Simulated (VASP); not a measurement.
Here is a VASP 6.6.1 calculation.

Contents of POSCAR:

```
GaN
1.0
    0.0000000000      2.2489367689      2.2489367689
    2.2489367689      0.0000000000      2.2489367689
    2.2489367689      2.2489367689      0.0000000000
Ga N
1 1
Direct
   -0.0033498325      0.0033498325     -0.0033498325
    0.7666745462      0.7333254538      0.7666745462
```

The input INCAR.step1:

```
SYSTEM = GaN
  ALGO = Normal
  EDIFF = 1E-4
  ENCUT = 520
  GGA = PE
  ISMEAR = 0
  LASPH = .TRUE.
  LCHARG = .FALSE.
  LREAL = .FALSE.
  LWAVE = .TRUE.
  NBANDS = 16
  NELM = 60
  PREC = Accurate
  SIGMA = 0.05
```

The input INCAR.step2:

```
SYSTEM = GaN
  ALGO = Normal
  EDIFF = 1E-6
  ENCUT = 520
  ISIF = 2
  ISMEAR = 0
  ISTART = 1
  LASPH = .TRUE.
  LCHARG = .FALSE.
  LMIXTAU = .TRUE.
  LREAL = .FALSE.
  LWAVE = .FALSE.
  METAGGA = R2SCAN
  NBANDS = 16
  NELM = 60
  PREC = Accurate
  SIGMA = 0.05
```

File KPOINTS:

```
k-points
0
G
  10 10 10
  0 0 0
```

Potentials or basis: VASP PAW PBE potentials, release 64 (Ga_d, N).

The run is started by

```bash
$ cat potpaw_PBE.64/Ga_d/POTCAR potpaw_PBE.64/N/POTCAR > POTCAR
$ cp INCAR.step1 INCAR
$ mpirun -np 1 vasp_std > vasp.out
$ cp INCAR.step2 INCAR
$ mpirun -np 1 vasp_std > vasp.out
```

Question: What does it give for the band gap on the k mesh?

Answer: 2.01 eV.

Question: What does it give for the largest force?

Answer: 1.164 eV/Å.

Stress tensor (GPa, compression positive):
```
2.26 0.00 5.68
0.00 1.14 0.00
5.68 0.00 2.26
```

Caveat: the cell differs from its parent crystal (atoms displaced along a vibrational mode); the PAW data sets were made with another functional, which shifts forces and pressure a little.

Run time: the r2SCAN single point behind this (2 atoms in its input) needed 2 min on one MPI rank of Intel Xeon Platinum 8259CL (Skylake/Cascade Lake). The host was shared with other jobs, which can slow a run.
